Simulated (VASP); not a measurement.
Write the native input for VASP 6.6.1 that does the following.

```yaml
Task: single point
Functional: PBE
Potentials_or_basis: VASP PAW PBE potentials, release 64 (Ti_sv, O)
Cutoff: 520 eV
k_mesh: 8 × 8 × 8
Occupations: gaussian, width 0.05 eV
Spin: no spin polarisation
Hubbard_terms: Ti d U = 4.0 eV
Dipole_correction: no
Further_INCAR_settings: ALGO = Normal; EDIFF = 1e-07; NBANDS = 33
```

The structure of TiO2 lies in POSCAR:

```
TiO2
1.0
   -2.0041000000      2.0041000000      4.8899050332
    2.0041000000     -2.0041000000      4.8899050332
    2.0041000000      2.0041000000     -4.8899050332
Ti O
2 4
Direct
    0.0000000000      0.0000000000      0.0000000000
    0.7500000000      0.2500000000      0.5000000000
    0.2052277854      0.2052277854      0.0000000000
    0.9552277854      0.4552277854      0.5000000000
    0.5447722146      0.0447722146      0.5000000000
    0.7947722146      0.7947722146      0.0000000000
```

These files were run (other wordings do the same):

INCAR

```
SYSTEM = TiO2
PREC     = Accurate       ! precision mode
ENCUT    = 520            ! plane-wave cutoff, eV
EDIFF    = 1E-7           ! SCF threshold, eV
ISMEAR   = 0              ! smearing method
SIGMA    = 0.05           ! smearing width, eV
LREAL    = .FALSE.        ! projectors in reciprocal space
LASPH    = .TRUE.         ! aspherical terms in the spheres
NELM     = 150            ! most SCF steps
ALGO     = Normal         ! electronic algorithm
ISIF     = 2              ! what is computed and relaxed
LWAVE    = .FALSE.        ! write WAVECAR
LCHARG   = .FALSE.        ! write CHGCAR
LMAXMIX  = 4              ! l up to which the mixer works
LDAU     = .TRUE.         ! DFT+U
LDAUTYPE = 2            
LDAUL    = 2 -1           ! shell
LDAUU    = 4 0            ! U, eV
LDAUJ    = 0 0          
LDAUPRINT= 1            
GGA      = PE             ! functional
NBANDS   = 33             ! bands
```

KPOINTS

```
regular mesh
0
G
  8 8 8
  0 0 0
```

Potentials or basis: VASP PAW PBE potentials, release 64 (Ti_sv, O).

Launch:

```bash
$ cat potpaw_PBE.64/Ti_sv/POTCAR potpaw_PBE.64/O/POTCAR > POTCAR
$ mpirun -np 1 vasp_std > vasp.out
```

It gave:

| Item | Value |
| --- | --- |
| Pressure | -12.1 GPa |
| Largest force | 0.047 eV/Å |
| Band gap on the k mesh | 2.41 eV (least direct gap 2.64 eV) |

Caveat: the stress differs along the axes, from -14 to -8 GPa.

Run time: 7.3 min on 1 thread of Intel Xeon 8259CL, on a shared host, peak memory 0.29 GiB.
